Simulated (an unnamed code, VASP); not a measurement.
One calculation of SiO2, two programs

```
Si O
1.0
     4.10510    0.00000    0.00000
     0.00000    4.10510    0.00000
     0.00000    0.00000    2.72661
Si O
2 4
Direct
  0.50000 0.50000 0.50000
  0.00000 0.00000 0.00000
  0.69443 0.69443 0.00000
  0.19443 0.80557 0.50000
  0.30557 0.30557 0.00000
  0.80557 0.19443 0.50000
```

Alike in both runs: task single point; functional LDA; k mesh 6 × 6 × 10; occupations gaussian, width 0.05 eV; no spin polarisation.

|  | VASP | unnamed code |
| --- | --- | --- |
| version | VASP 6.6.1 | unnamed code |
| potentials or method | VASP PAW LDA potentials, release 64 (Si, O_h) | scalar-relativistic, plane waves, PAW |
| plane-wave cutoff (eV) | 1340 | 520 |
| valence electrons in the cell | 32 | 32 |

```csv
,VASP,unnamed code,unnamed code less VASP
gap on the k mesh at the Fermi level (eV),5.69,5.67,-0.019
least direct gap on the mesh (eV),5.69,5.67,-0.019
pressure (GPa),-0.8,-1.3,-0.57
"traceless stress, the component that is largest in VASP (GPa)",-10.95,-11.17,-0.229
rms of the force components (eV/Å),0.095,0.091,-0.0048
```

The unnamed code warns that its potentials were made for another functional, while VASP's fit it. LDA's correlation is that of Perdew and Zunger in VASP and of Perdew and Wang (1992) in the unnamed code. Atom by atom the forces differ by 0.005 eV/Å (rms over components).

Run times:

|  | VASP | unnamed code |
| --- | --- | --- |
| wall time | not given | 6.3 s |
| run on | 1 core | 2 threads |
| processor | AMD EPYC 7R43 (Zen 3) | Arm Neoverse N1 |
| launch command | `mpirun -np 1 vasp_std > vasp.out` | `dft run input.yaml --threads 2 --pin off --max-ram 4096MiB --backend cpu --events-out ev --progress --plain --runs-dir out` |

Each time is that of a single run on a shared host, so it is rough. A time includes anything else that the run computed. The unnamed code was a development build. These times show the scale of the cost.
